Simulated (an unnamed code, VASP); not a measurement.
**TiC in VASP and in the unnamed code**

```
CELL_PARAMETERS angstrom
0.00000 2.16400 2.16400
2.16400 0.00000 2.16400
2.16400 2.16400 0.00000
ATOMIC_POSITIONS crystal
Ti 0.99422 0.99422 0.00578
C 0.50000 0.50000 0.50000
```

Change from the starting cell: all Ti atoms moved +0.025 Å, as atom 1 towards its neighbour atom 2 (C) at 2.164 Å.

Alike in both runs: task single point; functional PBEsol; k mesh 18 × 18 × 18; occupations gaussian, width 0.15 eV; no spin polarisation.

|  | VASP | unnamed code |
| --- | --- | --- |
| version | VASP 6.6.1 | unnamed code |
| potentials or method | VASP PAW PBE potentials, release 64 (Ti_sv, C) | scalar-relativistic, plane waves, PAW |
| plane-wave cutoff (eV) | 520 | 420 |
| valence electrons in the cell | 16 | 16 |

|  | VASP | unnamed code | unnamed code less VASP |
| --- | --- | --- | --- |
| gap on the k mesh at the Fermi level (eV) | none | none | - |
| pressure (GPa) | -5.8 | -6.1 | -0.25 |
| traceless stress, the component that is largest in VASP (GPa) | 0.11 | 0.11 | -0.001 |
| rms of the force components (eV/Å) | 0.136 | 0.135 | -0.0002 |

VASP's potentials were made for PBE, not for PBEsol. Atom by atom the forces differ by 0.000 eV/Å (rms over components). A gap of «none» marks a metal or a gap that the smearing closes.

Time and hardware:

- unnamed code: 24 s of wall time on 1 thread of an Intel Xeon at 2.5 GHz (Skylake/Cascade Lake), started by `dft run input.yaml --threads 1 --pin off --max-ram 2560MiB --backend cpu --events-out ev --progress --plain --runs-dir out`.

Each time is that of a single run on a host shared with other jobs, which can slow it. A run may also have computed things that aren't shown. The unnamed code was a development build. These times show the scale of the cost.
